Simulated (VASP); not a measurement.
## AlGa2N2: single point with PBE

The system is AlGa2N2.

```
CELL_PARAMETERS angstrom
-1.95634 1.95634 4.16778
1.95634 -1.95634 4.16778
1.95634 1.95634 -4.16778
ATOMIC_POSITIONS crystal
Al 0.00000 0.00000 0.00000
Ga 0.34213 0.34213 0.00000
Ga 0.65787 0.65787 0.00000
N 0.75000 0.25000 0.50000
N 0.25000 0.75000 0.50000
```

The cell was generated, and may not be a known phase.

```yaml
Program: VASP 6.6.1
Task: single point
Functional: PBE
Potentials_or_basis: VASP PAW PBE potentials, release 64 (Al, Ga_d, N)
Cutoff: 520 eV
k_mesh: 14 × 14 × 14
Occupations: gaussian, width 0.1 eV
Spin: no spin polarisation
```

```yaml
Pressure: 0.3 GPa
Largest_force: 0.029 eV/Å
Band_gap_on_the_k_mesh: zero (an odd number of electrons rules out a gap without spin polarisation)
```

Forces on the atoms (eV/Å):
```
Al   0.000  0.000  0.000
Ga   0.000  0.000  0.029
Ga   0.000  0.000 -0.029
N    0.000  0.000  0.000
N    0.000  0.000  0.000
```

Stress tensor (GPa, compression positive):
```
0.37 0.00 0.00
0.00 0.37 0.00
0.00 0.00 0.06
```

Levels at points of the mesh, in eV from the Fermi level:
```tsv
k point	band 16	band 17	band 18	band 19	band 20	band 21	band 22	band 23	band 24	band 25
(0.00, 0.00, 0.00)	-4.82	-1.56	-1.08	-1.08	-0.05	0.90	1.66	1.66	3.93	6.24
(0.50, 0.00, 0.00)	-3.88	-3.41	-3.25	-0.30	0.21	4.13	4.24	4.72	4.98	5.30
(0.50, 0.50, 0.00)	-3.61	-2.70	-0.25	0.16	0.28	0.30	2.55	3.68	6.21	6.98
(0.50, 0.50, 0.50)	-1.63	-0.93	-0.93	-0.86	0.92	1.09	4.12	4.12	6.31	6.37
```

Run time: 23 min on 1 thread of Intel Xeon 8259CL (shared host), peak memory 0.5 GiB.
